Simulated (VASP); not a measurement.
Here is a VASP 6.6.1 calculation.

INCAR

```
SYSTEM = Cu
ALGO = Normal
EDIFF = 1E-6
ENCUT = 600
GGA = PE
GGA_COMPAT = .FALSE.
ISIF = 2
ISMEAR = -5
ISPIN = 2
LASPH = .TRUE.
LCHARG = .TRUE.
LELF = .TRUE.
LMAXMIX = 4
LORBIT = 11
LREAL = .FALSE.
LVHAR = .TRUE.
LWAVE = .FALSE.
MAGMOM = 0 0 0 0
NBANDS = 34
NELM = 200
PREC = Accurate
SIGMA = 0.05
```

Contents of KPOINTS:

```
k-points
0
G
  6 6 6
  0 0 0
```

Contents of POSCAR:

```
Cu
1.0
    3.6300000000      0.0000000000      0.0000000000
    0.0000000000      3.6300000000      0.0000000000
    0.0000000000      0.0000000000      3.6300000000
Cu
4
Direct
    0.0000000000      0.0000000000      0.0000000000
    0.0000000000      0.5000000000      0.5000000000
    0.5000000000      0.0000000000      0.5000000000
    0.5000000000      0.5000000000      0.0000000000
```

Potentials or basis: VASP PAW PBE potentials, release 64 (Cu).

The run is started by

```console
$ cat potpaw_PBE.64/Cu/POTCAR > POTCAR
$ mpirun -np 1 vasp_std > vasp.out
```

Predict the net moment.

0.00 μB per cell.

What does it give for the band gap on the k mesh?

Zero (filled and empty bands overlap).

Predict the pressure.

0.6 GPa.

Caveat: tetrahedron occupations give inexact forces and stress in metals.

Time and hardware: the PBE single point behind this (4 atoms in its input) took 82 s of wall time on one MPI rank of Intel Xeon (Emerald Rapids). The host was shared with other jobs.
